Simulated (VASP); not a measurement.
Wanted: the native input for a VASP 6.6.1 run.

```
Task                   : electric field gradients
Functional             : LDA
Potentials or basis    : VASP PAW LDA potentials, release 64 (B, As)
Cutoff                 : 420 eV
k mesh                 : 15 × 15 × 15
Occupations            : fermi-dirac, width 0.03 eV
Spin                   : no spin polarisation
Dipole correction      : no
Further INCAR settings : ALGO = Normal; EDIFF = 1e-08; NBANDS = 11
```

The structure of BAs lies in POSCAR:

```
BAs
1.0
    0.0238850000      2.4004425000      2.4004425000
    2.4004425000      0.0238850000      2.4004425000
    2.4004425000      2.4004425000      0.0238850000
B As
1 1
Direct
    0.0000000000      0.0000000000      0.0000000000
    0.7500000000      0.7500000000      0.7500000000
```

This cell differs from its parent crystal: equal xy, yz and zx shear strains of +1 %.

One way to write it, as run:

INCAR

```
SYSTEM = BAs
PREC     = Accurate       ! precision mode
ENCUT    = 420            ! plane-wave cutoff, eV
EDIFF    = 1E-8           ! SCF threshold, eV
ISMEAR   = -1             ! smearing method
SIGMA    = 0.03           ! smearing width, eV
LREAL    = .FALSE.        ! projectors in reciprocal space
LASPH    = .TRUE.         ! aspherical terms in the spheres
NELM     = 120            ! most SCF steps
ALGO     = Normal         ! electronic algorithm
ISIF     = 2              ! what is computed and relaxed
LWAVE    = .FALSE.        ! write WAVECAR
LCHARG   = .FALSE.        ! write CHGCAR
GGA      = CA             ! functional
LEFG     = .TRUE.       
NBANDS   = 11             ! bands
GGA_COMPAT= .FALSE.
```

KPOINTS

```
regular mesh
0
G
  15 15 15
  0 0 0
```

Potentials or basis: VASP PAW LDA potentials, release 64 (B, As).

Run with:

```bash
$ cat potpaw_LDA.64/B/POTCAR potpaw_LDA.64/As/POTCAR > POTCAR
$ mpirun -np 1 vasp_std > vasp.out
```

It gave:

| Item | Value |
| --- | --- |
| Pressure | -3.0 GPa |
| Largest force | 0.109 eV/Å |
| Band gap on the k mesh | 1.11 eV, indirect (least direct gap 3.01 eV) |

Caveat: the cell differs from its parent crystal (equal xy, yz and zx shear strains of +1 %); without QUAD_EFG the Cq values of the log hold for a quadrupole moment of 1 mb, not for the nuclei.

It took 41 s on 1 thread of Intel(R) Xeon(R) Platinum 8375C CPU @ 2.90GHz (Ice Lake), on a shared host, peak memory 0.19 GiB.
